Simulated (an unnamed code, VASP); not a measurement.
## One calculation of Mg2Se, two programs

```
Mg Se
1.0
     3.79769    0.00000    0.00000
     0.00000    3.79769    0.00000
     0.00000    0.00000   11.43569
Mg Se
4 2
Cartesian
  0.0000 1.8988 3.9718
  0.0000 1.8988 9.6896
  1.8988 0.0000 1.7461
  1.8988 0.0000 7.4639
  0.0000 0.0000 0.0000
  1.8988 1.8988 5.7178
```

Alike in both runs: functional PBE; k mesh 10 × 10 × 4; occupations gaussian, width 0.1 eV; no spin polarisation.

The unnamed code relaxed the structure, and its values are those at the end. VASP's run is a single point on that final structure, the one shown.

```csv
,VASP,unnamed code
version,VASP 6.6.1,unnamed code
potentials or method,"VASP PAW PBE potentials, release 64 (Mg, Se)","scalar-relativistic, plane waves, PAW"
plane-wave cutoff (eV),520,420
valence electrons in the cell,20,72
```

```tsv
	VASP	unnamed code	unnamed code less VASP
gap on the k mesh at the Fermi level (eV)	none	none	-
pressure (GPa)	-0.1	0.0	+0.06
```

A gap of «none» marks a metal or a gap that the smearing closes. The functional is the same, so the differences come from potentials, cutoffs and numerics. VASP's potentials hold 20 valence electrons a cell and the unnamed code's 72, so a difference there can come from the potentials and not from the codes.

Run times:

- unnamed code: 177 s of wall time on 1 thread of an Arm Neoverse V1, started by `dft run input.yaml --threads 1 --pin off --max-ram 2560MiB --backend cpu --events-out ev --progress --plain --runs-dir out`.

Each run was timed once on a host shared with other jobs, which can slow it. The unnamed code's time covers its whole relaxation, of 6 steps. The unnamed code was a development build. These times show the scale of the cost.
